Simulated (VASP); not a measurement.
**SiS2: single point with PBE**

Crystal: SiS2.

```
Si S
1.0
     3.38705    0.00000    0.00000
    -1.69353    2.93327    0.00000
     0.00000    0.00000    6.08275
Si S
1 2
Direct
  0.00000 0.00000 0.00000
  0.33333 0.66667 0.22289
  0.66667 0.33333 0.77711
```

This cell differs from its parent crystal: volume changed by +10%.

* Program: VASP 6.6.1
* Task: single point
* Functional: PBE
* Potentials or basis: VASP PAW PBE potentials, release 64 (Si, S)
* Cutoff: 500 eV
* k mesh: 6 × 6 × 2
* Occupations: gaussian, width 0.01 eV
* Spin: no spin polarisation

```yaml
Pressure: -5.8 GPa
Largest_force: 0.787 eV/Å
Band_gap_on_the_k_mesh: 1.34 eV, indirect (least direct gap 1.83 eV)
```

Forces on the atoms (eV/Å):
```
Si   0.000  0.000  0.000
S    0.000  0.000 -0.787
S    0.000  0.000  0.787
```

Stress tensor (GPa, compression positive):
```
-6.31  0.00  0.00
 0.00 -6.31  0.00
 0.00  0.00 -4.68
```

Levels at points of the mesh, in eV from the valence-band top:
| k point | band 6 | band 7 | band 8 | band 9 | band 10 | band 11 |
| --- | --- | --- | --- | --- | --- | --- |
| (0.00, 0.00, 0.00) | -0.39 | -0.39 | -0.16 | 2.98 | 4.26 | 5.05 |
| (0.50, 0.00, 0.00) | -2.68 | -1.03 | -0.48 | 1.35 | 4.85 | 5.72 |
| (0.00, 0.00, 0.50) | -0.41 | -0.37 | -0.37 | 3.57 | 4.27 | 4.93 |
| (0.50, 0.00, 0.50) | -2.10 | -0.90 | -0.60 | 1.34 | 5.18 | 5.47 |

It took 15 s on 1 thread of Intel Xeon 8259CL, with other jobs on the host, peak memory 0.18 GiB.

Caveat: the k points lie up to 0.52 Å⁻¹ apart; this functional lacks dispersion, which binds the layers, so the pressure and a relaxed spacing across them are unreliable. A k mesh can miss the band edges.
